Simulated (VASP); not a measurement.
**AcP: single point with LDA**

Crystal: AcP.

```xyz
2
Lattice="2.1874 1.2629 3.5678 -2.1874 1.2629 3.5678 0.0000 -2.5258 3.5678" Properties=species:S:1:pos:R:3 pbc="T T T"
Ac    0.0000    0.0000    5.3518
P     0.0000    0.0000    0.0000
```

| Property | Result |
| --- | --- |
| Program | VASP 6.6.1 |
| Task | single point |
| Functional | LDA |
| Potentials or basis | VASP PAW LDA potentials, release 64 (Ac, P) |
| Cutoff | 520 eV |
| k mesh | 8 × 8 × 8 |
| Occupations | gaussian, width 0.05 eV |
| Spin | no spin polarisation |
| Dipole correction | no |
| Further INCAR settings | ALGO = Fast; EDIFF = 1e-06; NBANDS = 15 |

The pressure is 0.0 GPa. The band gap on the k mesh is zero (bands 8 and 9 overlap by 0.05 eV).

Levels at points of the mesh, in eV from the Fermi level:
| k point | band 5 | band 6 | band 7 | band 8 | band 9 | band 10 | band 11 | band 12 |
| --- | --- | --- | --- | --- | --- | --- | --- | --- |
| (0.00, 0.00, 0.00) | -9.22 | 0.01 | 0.01 | 0.02 | 1.91 | 1.91 | 1.92 | 3.06 |
| (0.50, 0.00, 0.00) | -7.41 | -3.27 | -1.65 | -1.65 | 3.44 | 4.90 | 4.91 | 4.99 |
| (0.50, 0.50, 0.00) | -8.77 | -0.49 | -0.12 | -0.03 | -0.03 | 4.50 | 4.90 | 5.58 |
| (0.50, 0.50, 0.50) | -7.41 | -3.27 | -1.66 | -1.66 | 3.45 | 4.90 | 4.90 | 5.00 |

It took 57 s on 1 thread of Intel(R) Xeon(R) Platinum 8559C (Emerald Rapids) (shared host), peak memory 0.23 GiB.

Caveat: spin-orbit coupling is left out, which moves the levels of the heavy elements.
